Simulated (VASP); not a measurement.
# Si (Fd-3m) in VASP: single point with PBE-based screened hybrid with 15 % exact exchange

Aim: the single point of Si with PBE-based screened hybrid with 15 % exact exchange.

All numbers are computed with VASP 6.6.1; they aren't measurements. Logs are shortened: lines on timing, memory, paths and dates and some standing lists are left out, and cuts for length are marked.

### 1 The cell of the first run

It takes space group Fd-3m (No. 227, cubic). Conventional cell: a = 5.427 Å, b = 5.427 Å, c = 5.427 Å, α = 90.00°, β = 90.00°, γ = 90.00°. Si (site symmetry -43m) has 4 Si at 2.35 Å within 3.1 Å.

### 2 Single point, PBE-based screened hybrid with 15 % exact exchange

POSCAR reads:

```
Si
1.0
    0.0000000000      2.7135600000      2.7135600000
    2.7135600000      0.0000000000      2.7135600000
    2.7135600000      2.7135600000      0.0000000000
Si
2
Direct
    0.7500000000      0.7500000000      0.7500000000
    0.5000000000      0.5000000000      0.5000000000
```

INCAR.step1 reads:

```
SYSTEM = Si
PREC = Accurate
ENCUT = 400
EDIFF = 1E-5
ISMEAR = 0
SIGMA = 0.01
LREAL = .False.
LASPH = .True.
NELM = 120
ALGO = Normal
ISIF = 2
LWAVE = .True.
GGA = PE
NBANDS = 11
GGA_COMPAT = .False.
```

INCAR.step2 reads:

```
SYSTEM = Si
PREC = Accurate
ENCUT = 400
EDIFF = 1E-6
ISMEAR = 0
SIGMA = 0.01
LREAL = .False.
LASPH = .True.
NELM = 120
ALGO = Normal
ISIF = 2
LWAVE = .False.
LCHARG = .True.
GGA = PE
LHFCALC = .True.
AEXX = 0.15
HFSCREEN = 0.20786987370883472
PRECFOCK = Normal
LELF = .True.
LVHAR = .True.
ISTART = 1
NBANDS = 11
GGA_COMPAT = .False.
```

KPOINTS reads:

```
Automatic mesh
0
Gamma
  4 4 4
  0 0 0
```

Potentials or basis: VASP PAW PBE potentials, release 64 (Si).

The run is started by

```bash
$ cat potpaw_PBE.64/Si/POTCAR > POTCAR
$ cp INCAR.step1 INCAR
$ mpirun -np 1 vasp_std > vasp.out
$ cp INCAR.step2 INCAR
$ mpirun -np 1 vasp_std > vasp.out
```

OUTCAR:

```text
SYSTEM = Si
   PREC = Accurate
   ENCUT = 400
   EDIFF = 1E-6
   ISMEAR = 0
   LREAL = .False.
   LASPH = .True.
   NELM = 120
   ISIF = 2
   GGA = PE
   LHFCALC = .True.
   AEXX = 0.15
   HFSCREEN = 0.20786987370883472
   PRECFOCK = Normal
   ISTART = 1

 ion  position               nearest neighbor table
   1  0.750  0.750  0.750-   2 2.35   2 2.35   2 2.35   2 2.35
   2  0.500  0.500  0.500-   1 2.35   1 2.35   1 2.35   1 2.35

  LATTYP: Found a face centered cubic cell.
 ALAT       =     5.4271200000

  Lattice vectors:

 A1 = (   0.0000000000,   2.7135600000,   2.7135600000)
 A2 = (   2.7135600000,   0.0000000000,   2.7135600000)
 A3 = (   2.7135600000,   2.7135600000,   0.0000000000)

Analysis of symmetry for initial positions (statically):
=====================================================================
 Subroutine PRICEL returns:
 Original cell was already a primitive cell.

 Routine SETGRP: Setting up the symmetry group for a
 face centered cubic supercell.

 Subroutine GETGRP returns: Found 48 space group operations
 (whereof 24 operations were pure point group operations)
 out of a pool of 48 trial point group operations.

The static configuration has the point symmetry T_d .
 The point group associated with its full space group is O_h .

Analysis of symmetry for dynamics (positions and initial velocities):
=====================================================================
 Subroutine PRICEL returns:
 Original cell was already a primitive cell.

 Routine SETGRP: Setting up the symmetry group for a
 face centered cubic supercell.

 Subroutine GETGRP returns: Found 48 space group operations
 (whereof 24 operations were pure point group operations)
 out of a pool of 48 trial point group operations.

The dynamic configuration has the point symmetry T_d .
 The point group associated with its full space group is O_h .

 Subroutine INISYM returns: Found 48 space group operations
 (whereof 24 operations are pure point group operations),
 and found     1 'primitive' translations

----------------------------------------------------------------------------------------

                                     Primitive cell

  volume of cell :      39.9621

  direct lattice vectors                    reciprocal lattice vectors
     0.000000000  2.713560000  2.713560000    -0.184259792  0.184259792  0.184259792
     2.713560000  0.000000000  2.713560000     0.184259792 -0.184259792  0.184259792
     2.713560000  2.713560000  0.000000000     0.184259792  0.184259792 -0.184259792

  length of vectors
[... 83 lines left out ...]
   IMIX   =      1    mixing-type and parameters
     AMIX     =   0.40;   BMIX     =  1.00
     AMIX_MAG =   1.60;   BMIX_MAG =  1.00
  volume/ion in A,a.u.               =      19.98       134.84
  Fermi-wavevector in a.u.,A,eV,Ry     =   0.957684  1.809760 12.478691  0.917158
  Thomas-Fermi vector in A             =   2.086724
   LORBIT       =      0    0 simple, 1 ext, 2 COOP (PROOUT), +10 PAW based schemes
   GGA     = PE    functional components
   LHFCALC =     T    Hartree Fock is set to
   PRECFOCK=normal    Normal, Fast or Accurate (Low or Medium for compatibility)
   ENCUT4O =  -1.0   cutoff for four orbital integrals eV
   NKREDX  =     1    reduce k-point grid by
   NKREDY  =     1    reduce k-point grid by
   NKREDZ  =     1    reduce k-point grid by
   AEXX    =    0.1500 exact exchange contribution
   HFSCREEN=    0.2079 screening length (either q_TF or 0.3 A-1)
   HFSCREENC=   0.2079 screening length for correlation (either q_TF or 0.3 A-1)
   ENCUTFOCK=  -1.0 apply spherical cutoff to Coloumb kernel
   IVDW    =     0    specifies the selected vdW correction
   LEPSILON=     F    determine dielectric tensor
   LRPA    =     F    only Hartree local field effects (RPA)
 non-spin polarized calculation
 Gauss-broadening in eV      SIGMA  =   0.01
  energy-cutoff  :      400.00
  volume of cell :       39.96
 maximum number of plane-waves:       740
 NGX is ok and might be reduce to    28

 number of electron       8.0000001 magnetization

 Free energy of the ion-electron system (eV)
  ---------------------------------------------------
  ext. energy  EPLUGINS =         0.00000000
  ---------------------------------------------------
  free energy    TOTEN  =       -11.68158767 eV

  energy without entropy =      -11.68158767  energy(sigma->0) =      -11.68158767

 E-fermi :   5.7607     XC(G=0):  -8.4578

 val. band max:        5.6619329673   @ k =   0.0000   0.0000   0.0000
 cond. band min:       6.7237519667   @ k =   0.5000   0.5000   0.0000
 fundamental gap:      1.0618189994
 Fermi energy:         5.7606564323

 k-point     1 :       0.0000    0.0000    0.0000
  band No.  band energies     occupation
      1      -7.1011      2.00000
      2       5.6619      2.00000
      3       5.6619      2.00000
      4       5.6619      2.00000
      5       8.6842      0.00000
      6       8.6842      0.00000
      7       8.6842      0.00000
      8       9.6553      0.00000
      9      14.0187      0.00000
     10      14.0187      0.00000
     11      14.1489      0.00000
[... 85 lines left out ...]
 k-point     8 :      -0.2500    0.5000    0.2500
  band No.  band energies     occupation
      1      -2.4845      2.00000
      2      -2.4845      2.00000
      3       1.6027      2.00000
      4       1.6027      2.00000
      5      10.3995      0.00000
      6      10.3995      0.00000
      7      11.2585      0.00000
      8      11.2585      0.00000
      9      17.0576      0.00000
     10      17.0576      0.00000
     11      19.5508      0.00000

------------------------ aborting loop because EDIFF is reached ----------------------------------------

  FORCE on cell =-STRESS in cart. coord.  units (eV):
  Direction    XX          YY          ZZ          XY          YZ          ZX
  --------------------------------------------------------------------------------------
  -------------------------------------------------------------------------------------
  Total        0.4169379      0.4169379      0.4169379      0.0000000      0.0000000     -0.0000000
  in kB       16.7160486     16.7160486     16.7160486      0.0000000      0.0000000     -0.0000000
  external PRESSURE =      16.7160486 kB  Pullay stress =       0.0000000 kB

 VOLUME and BASIS-vectors are now :
 -----------------------------------------------------------------------------
  energy-cutoff  :      400.00
  volume of cell :       39.96
      direct lattice vectors                 reciprocal lattice vectors
     0.000000000  2.713560000  2.713560000    -0.184259792  0.184259792  0.184259792
     2.713560000  0.000000000  2.713560000     0.184259792 -0.184259792  0.184259792
     2.713560000  2.713560000  0.000000000     0.184259792  0.184259792 -0.184259792

 POSITION                                       TOTAL-FORCE (eV/Angst)
 -----------------------------------------------------------------------------------
      4.07034      4.07034      4.07034        -0.000000     -0.000000     -0.000000
      2.71356      2.71356      2.71356         0.000000      0.000000      0.000000
 -----------------------------------------------------------------------------------
    total drift:                               -0.000002     -0.000001     -0.000001

  FREE ENERGIE OF THE ION-ELECTRON SYSTEM (eV)
  ---------------------------------------------------
  free  energy   TOTEN  =       -11.6815876744 eV

  energy  without entropy=      -11.6815876744  energy(sigma->0) =      -11.68158767
```

OUTCAR.step1:

```text
SYSTEM = Si
   PREC = Accurate
   ENCUT = 400
   EDIFF = 1E-5
   ISMEAR = 0
   LREAL = .False.
   LASPH = .True.
[... 317 lines left out ...]
      4.07034      4.07034      4.07034        -0.000000     -0.000000     -0.000000
      2.71356      2.71356      2.71356         0.000000      0.000000      0.000000
 -----------------------------------------------------------------------------------
    total drift:                                0.000000      0.000000     -0.000000

  FREE ENERGIE OF THE ION-ELECTRON SYSTEM (eV)
  ---------------------------------------------------
  free  energy   TOTEN  =       -10.6553134560 eV

  energy  without entropy=      -10.6553134560  energy(sigma->0) =      -10.65531346
```

Wall time 79 s (1 thread of Intel Xeon 8481C, shared host); peak memory 0.24 GiB.

What came out:

```
Free energy            : -11.6816 eV
Pressure               : 1.7 GPa
Band gap on the k mesh : 1.06 eV (least direct gap 3.02 eV)
```

Caveat: the k points lie up to 0.50 Å⁻¹ apart; the PAW data sets were made with another functional, which shifts forces and pressure a little. A k mesh can miss the band edges.
